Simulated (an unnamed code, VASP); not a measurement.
One calculation of TiTl2Te3, two programs

```
Ti Tl Te
1.0
     3.78577   -6.48118    0.02589
     3.78577    6.48118    0.02589
    -2.51229    0.00000    7.82164
Ti Tl Te
2 4 6
Direct
  0.17149 0.82851 0.00000
  0.82851 0.17149 0.00000
  0.00000 0.00000 0.50000
  0.35380 0.64620 0.50000
  0.64620 0.35380 0.50000
  0.50000 0.50000 0.00000
  0.57054 0.95276 0.20777
  0.04724 0.42946 0.79223
  0.42946 0.04724 0.79223
  0.95276 0.57054 0.20777
  0.18196 0.18196 0.18736
  0.81804 0.81804 0.81264
```

Alike in both runs: functional PBE; k mesh 3 × 3 × 3; occupations gaussian, width 0.2 eV; no spin polarisation.

The unnamed code relaxed the structure, and its values are those at the end. VASP's run is a single point on that final structure, the one shown.

|  | VASP | unnamed code |
| --- | --- | --- |
| version | VASP 6.6.1 | unnamed code |
| potentials or method | VASP PAW PBE potentials, release 64 (Ti_sv, Tl_d, Te) | scalar-relativistic, plane waves, PAW |
| plane-wave cutoff (eV) | 520 | 420 |
| valence electrons in the cell | 112 | 172 |

```tsv
	VASP	unnamed code	unnamed code less VASP
gap on the k mesh at the Fermi level (eV)	none	none	-
pressure (GPa)	0.2	0.2	+0.02
rms of the force components (eV/Å)	0.029	0.027	-0.0015
```

A gap of «none» marks a metal or a gap that the smearing closes. VASP's potentials hold 112 valence electrons a cell and the unnamed code's 172, so a difference there can come from the potentials and not from the codes.

Spin-orbit coupling is off throughout.

Cost of the runs:

|  | unnamed code | VASP |
| --- | --- | --- |
| wall time | 155 s | not given |
| run on | 1 thread | 1 core |
| processor | Arm Neoverse V2 | virtual AMD Turin |
| launch command | `dft run input.yaml --threads 1 --pin off --max-ram 2560MiB --backend cpu --events-out ev --progress --plain --runs-dir out` | `mpirun -np 1 vasp_std > vasp.out` |

Each time is that of a single run on a shared host, so it is rough. The unnamed code's time covers its whole relaxation, of 5 steps. The unnamed code was a development build. These times show the scale of the cost.
